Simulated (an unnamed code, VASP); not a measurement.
## Two plane-wave programs on Rh

```
CELL_PARAMETERS angstrom
0.00000 1.94120 1.86355
1.94120 0.00000 1.86355
1.94120 1.94120 0.00000
ATOMIC_POSITIONS crystal
Rh 0.00000 0.00000 0.00000
```

Alike in both runs: task single point; functional PBE; k mesh 30 × 30 × 30; occupations gaussian, width 0.15 eV; no spin polarisation.

```csv
,VASP,unnamed code
version,VASP 6.6.1,unnamed code
potentials or method,"VASP PAW PBE potentials, release 64 (Rh_pv)","scalar-relativistic, plane waves, PAW"
plane-wave cutoff (eV),520,420
valence electrons in the cell,15,17
```

VASP gave:

- gap on the k mesh at the Fermi level (eV): none
- pressure (GPa): 0.4
- traceless stress, the component that is largest in VASP (GPa): 6.02

Q: Estimate the unnamed code's values.

A: gap on the k mesh at the Fermi level (eV): none; pressure (GPa): 0.3; traceless stress, the component that is largest in VASP (GPa): 6.04.

A gap of «none» marks a metal or a gap that the smearing closes. VASP's potentials hold 15 valence electrons a cell and the unnamed code's 17, so a difference there can come from the potentials and not from the codes.

Cost of the runs:

- unnamed code: 21 s of wall time on 1 thread of an Arm Neoverse V1, started by `dft run input.yaml --threads 1 --pin off --max-ram 2560MiB --backend cpu --events-out ev --progress --plain --runs-dir out`.

Each run was timed once on a shared host, so it is rough. A time includes anything else that the run computed. The unnamed code was a development build.
